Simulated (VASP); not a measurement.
# Mo2As (R-3m) in VASP: notebook

Runs on Mo2As. Level: PBE. Tasks: single point, relaxation of cell and atoms.

All numbers are computed with VASP 6.6.1; they aren't measurements. Logs are shortened: lines on timing, memory, paths and dates and some standing lists are left out, and cuts for length are marked.

## 1. The cell of the first run

The structure is trigonal, space group R-3m (No. 166). The conventional cell has a = 3.040 Å, b = 3.040 Å, c = 18.001 Å, α = 90.00°, β = 90.00°, γ = 120.00°. Mo (site symmetry 3m) has 3 As at 2.64 Å and 9 Mo at 2.70 to 3.04 Å within 3.5 Å. Within 3.5 Å of As (site symmetry -3m) lie 6 Mo at 2.64 Å and 6 As at 3.04 Å.

## 2. Single point, PBE

The input, INCAR:

```
PREC = Accurate
ENCUT = 520
EDIFF = 1E-6
ISMEAR = 0
SIGMA = 0.1
LREAL = F
LASPH = T
NELM = 80
ALGO = Fast
ISIF = 2
LWAVE = F
LCHARG = F
GGA = PE
NBANDS = 24
```

The input, KPOINTS:

```
Automatic mesh
0
Gamma
  6 6 6
```

The input, POSCAR:

```
Mo2As
1.0
    1.5201044308      0.8776327023      6.0002423336
   -1.5201044308      0.8776327023      6.0002423336
    0.0000000000     -1.7552654046      6.0002423336
Mo As
2 1
Direct
    0.7765085764      0.7765085764      0.7765085764
    0.2234914236      0.2234914236      0.2234914236
    0.0000000000      0.0000000000      0.0000000000
```

Potentials or basis: VASP PAW PBE potentials, release 64 (Mo_sv, As).

Started as:

```
cat potpaw_PBE.64/Mo_sv/POTCAR potpaw_PBE.64/As/POTCAR > POTCAR
mpirun -np 1 vasp_std > vasp.out
```

OUTCAR:

```text
PREC = Accurate
   ENCUT = 520
   EDIFF = 1E-6
   ISMEAR = 0
   LREAL = F
   LASPH = T
   NELM = 80
   ISIF = 2
   GGA = PE

 ion  position               nearest neighbor table
   1  0.777  0.777  0.777-   3 2.64   3 2.64   3 2.64   2 2.70   2 2.70   2 2.70
   2  0.223  0.223  0.223-   3 2.64   3 2.64   3 2.64   1 2.70   1 2.70   1 2.70
   3  0.000  0.000  0.000-   1 2.64   2 2.64   1 2.64   1 2.64   2 2.64   2 2.64

  LATTYP: Found a trigonal (rhomboedric) cell.
 ALAT       =     6.2517089426
 COS(alpha) =     0.8817559370

  Lattice vectors:

 A1 = (   1.5201044308,   0.8776327023,   6.0002423336)
 A2 = (  -1.5201044308,   0.8776327023,   6.0002423336)
 A3 = (   0.0000000000,  -1.7552654046,   6.0002423336)

Analysis of symmetry for initial positions (statically):
=====================================================================
 Subroutine PRICEL returns:
 Original cell was already a primitive cell.

 Routine SETGRP: Setting up the symmetry group for a
 trigonal (rhombohedral) supercell.

 Subroutine GETGRP returns: Found 12 space group operations
 (whereof 12 operations were pure point group operations)
 out of a pool of 12 trial point group operations.

The static configuration has the point symmetry D_3d.

Analysis of symmetry for dynamics (positions and initial velocities):
=====================================================================
 Subroutine PRICEL returns:
 Original cell was already a primitive cell.

 Routine SETGRP: Setting up the symmetry group for a
 trigonal (rhombohedral) supercell.

 Subroutine GETGRP returns: Found 12 space group operations
 (whereof 12 operations were pure point group operations)
 out of a pool of 12 trial point group operations.

The dynamic configuration has the point symmetry D_3d.

 Subroutine INISYM returns: Found 12 space group operations
 (whereof 12 operations are pure point group operations),
 and found     1 'primitive' translations

----------------------------------------------------------------------------------------

                                     Primitive cell

  volume of cell :      48.0293

  direct lattice vectors                    reciprocal lattice vectors
     1.520104431  0.877632702  6.000242334     0.328924770  0.189904804  0.055553312
    -1.520104431  0.877632702  6.000242334    -0.328924770  0.189904804  0.055553312
     0.000000000 -1.755265405  6.000242334     0.000000000 -0.379809609  0.055553312

  length of vectors
     6.251708943  6.251708943  6.251708943     0.383850895  0.383850895  0.383850895
[... 83 lines left out ...]
   EDIFF  = 0.1E-05   stopping-criterion for ELM
   LREAL  =      F    real-space projection
   EDIFFG = 0.1E-04   stopping-criterion for IOM
   NSW    =      0    number of steps for IOM
   IBRION =     -1    ionic relax: 0-MD 1-quasi-New 2-CG
   NFREE  =      0    steps in history (QN), initial steepest desc. (CG)
   ISIF   =      2    stress and relaxation
   ISYM   =      2    0-nonsym 1-usesym 2-fastsym
   POTIM  = 0.5000    time-step for ionic-motion
   TEBEG  =    0.0;   TEEND  =   0.0 temperature during run
   PSTRESS=    0.0 pullay stress
   NELECT =      33.0000    total number of electrons
   NUPDOWN=      -1.0000    fix difference up-down
   EMIN   =  10.00;   EMAX   =-10.00  energy-range for DOS
   EFERMI =   0.00;   METHOD = LEGACY
   ISMEAR =     0;   SIGMA  =   0.10  broadening in eV -4-tet -1-fermi 0-gaus
   EFERMI_NEDOS =   21; number of points for ismear=-14 and -15
   IALGO  =     68    algorithm
   IMIX   =      4    mixing-type and parameters
     AMIX     =   0.40;   BMIX     =  1.00
     AMIX_MAG =   1.60;   BMIX_MAG =  1.00
  volume/ion in A,a.u.               =      16.01       108.04
  Fermi-wavevector in a.u.,A,eV,Ry     =   1.444588  2.729876 28.393114  2.086835
  Thomas-Fermi vector in A             =   2.562866
   LORBIT       =      0    0 simple, 1 ext, 2 COOP (PROOUT), +10 PAW based schemes
   GGA     = PE    functional components
   LHFCALC =     F    Hartree Fock is set to
   AEXX    =    0.0000 exact exchange contribution
   IVDW    =     0    specifies the selected vdW correction
   LEPSILON=     F    determine dielectric tensor
   LRPA    =     F    only Hartree local field effects (RPA)
 non-spin polarized calculation
 RMM-DIIS sequential band-by-band and
 Gauss-broadening in eV      SIGMA  =   0.10
  energy-cutoff  :      520.00
  volume of cell :       48.03
 maximum number of plane-waves:      1312
 NGX is ok and might be reduce to    48

 number of electron      32.9999999 magnetization

 Free energy of the ion-electron system (eV)
  ---------------------------------------------------
  ext. energy  EPLUGINS =         0.00000000
  ---------------------------------------------------
  free energy    TOTEN  =       -25.98420458 eV

  energy without entropy =      -25.97010653  energy(sigma->0) =      -25.97715556

 E-fermi :  10.7819     XC(G=0): -12.6462

 val. band max:       10.7521757976   @ k =  -0.1667   0.1667   0.1667
 cond. band min:      10.8254843507   @ k =  -0.1667   0.5000   0.1667
 fundamental gap:      0.0733085531
 Fermi energy:        10.7818866176

 k-point     1 :       0.0000    0.0000    0.0000
  band No.  band energies     occupation
      1     -50.1051      2.00000
      2     -49.9140      2.00000
      3     -24.5517      2.00000
      4     -23.9487      2.00000
      5     -23.9487      2.00000
      6     -23.7563      2.00000
[... 637 lines left out ...]
     23      17.5592      0.00000
     24      19.0929      0.00000

 [... further k-points ...]

------------------------ aborting loop because EDIFF is reached ----------------------------------------

  FORCE on cell =-STRESS in cart. coord.  units (eV):
  Direction    XX          YY          ZZ          XY          YZ          ZX
  --------------------------------------------------------------------------------------
  -------------------------------------------------------------------------------------
  Total        0.1244213      0.1244213      0.2394034      0.0000000     -0.0000000      0.0000000
  in kB        4.1504867      4.1504867      7.9860987      0.0000000     -0.0000000      0.0000000
  external PRESSURE =       5.4290240 kB  Pullay stress =       0.0000000 kB

 VOLUME and BASIS-vectors are now :
 -----------------------------------------------------------------------------
  energy-cutoff  :      520.00
  volume of cell :       48.03
      direct lattice vectors                 reciprocal lattice vectors
     1.520104431  0.877632702  6.000242334     0.328924770  0.189904804  0.055553312
    -1.520104431  0.877632702  6.000242334    -0.328924770  0.189904804  0.055553312
     0.000000000 -1.755265405  6.000242334     0.000000000 -0.379809609  0.055553312

 POSITION                                       TOTAL-FORCE (eV/Angst)
 -----------------------------------------------------------------------------------
      0.00000      0.00000     13.97772         0.000000      0.000000      0.038553
      0.00000      0.00000      4.02301         0.000000      0.000000     -0.038553
      0.00000      0.00000      0.00000         0.000000      0.000000      0.000000
 -----------------------------------------------------------------------------------
    total drift:                                0.000000     -0.000000      0.000000

  FREE ENERGIE OF THE ION-ELECTRON SYSTEM (eV)
  ---------------------------------------------------
  free  energy   TOTEN  =       -25.9842045849 eV

  energy  without entropy=      -25.9701065252  energy(sigma->0) =      -25.97715556
```

OSZICAR:

```text
N       E                     dE             d eps       ncg     rms          rms(c)
DAV:   1     0.324586780767E+03    0.32459E+03   -0.19966E+04  1544   0.137E+03
DAV:   2    -0.196891893810E+02   -0.34428E+03   -0.33310E+03  1832   0.417E+02
DAV:   3    -0.272081988245E+02   -0.75190E+01   -0.73758E+01  1856   0.619E+01
DAV:   4    -0.272536587676E+02   -0.45460E-01   -0.45435E-01  1720   0.507E+00
DAV:   5    -0.272540097591E+02   -0.35099E-03   -0.35098E-03  1872   0.425E-01    0.193E+01
RMM:   6    -0.261232593288E+02    0.11308E+01   -0.25293E+00  1551   0.104E+01    0.588E+00
RMM:   7    -0.259956719280E+02    0.12759E+00   -0.82587E-01  1578   0.448E+00    0.131E+00
RMM:   8    -0.259870233287E+02    0.86486E-02   -0.64794E-02  1744   0.141E+00    0.733E-01
RMM:   9    -0.259842348008E+02    0.27885E-02   -0.16816E-02  1748   0.921E-01    0.157E-01
RMM:  10    -0.259841658494E+02    0.68951E-04   -0.29435E-03  1801   0.334E-01    0.944E-02
RMM:  11    -0.259842083637E+02   -0.42514E-04   -0.60029E-04  1815   0.164E-01    0.246E-02
RMM:  12    -0.259842048717E+02    0.34920E-05   -0.90643E-05  1760   0.676E-02    0.164E-02
RMM:  13    -0.259842039514E+02    0.92037E-06   -0.16710E-05  1780   0.301E-02    0.680E-03
RMM:  14    -0.259842045849E+02   -0.63358E-06   -0.40297E-06  1275   0.134E-02
   1 F= -.25984205E+02 E0= -.25977156E+02  d E =-.140981E-01
```

stdout:

```text
POSCAR found type information on POSCAR MoAs
 POSCAR found :  2 types and       3 ions
 scaLAPACK will be used
 LDA part: xc-table for (Slater+PW92), standard interpolation
 POSCAR, INCAR and KPOINTS ok, starting setup
 FFT: planning ... GRIDC
 FFT: planning ... GRID_SOFT
 FFT: planning ... GRID
 WAVECAR not read
 entering main loop
```

It took 2.9 min on 1 thread of Intel Xeon 8259CL, shared host; peak memory 0.29 GiB.

What came out:

```yaml
Free_energy: -25.9842 eV
Pressure: 0.5 GPa
Largest_force: 0.039 eV/Å
Band_gap_on_the_k_mesh: zero (an odd number of electrons rules out a gap without spin polarisation)
```

Forces in eV/Å, atoms in the order of the input:
```
Mo   0.000  0.000  0.039
Mo   0.000  0.000 -0.039
As   0.000  0.000  0.000
```

Caveat: the k points lie up to 0.40 Å⁻¹ apart, too coarse for converged energies and pressures of a metal.

(Continued in part 2 of 2.)

The gap in the log of VASP goes by the Fermi energy; the results here count the filled bands.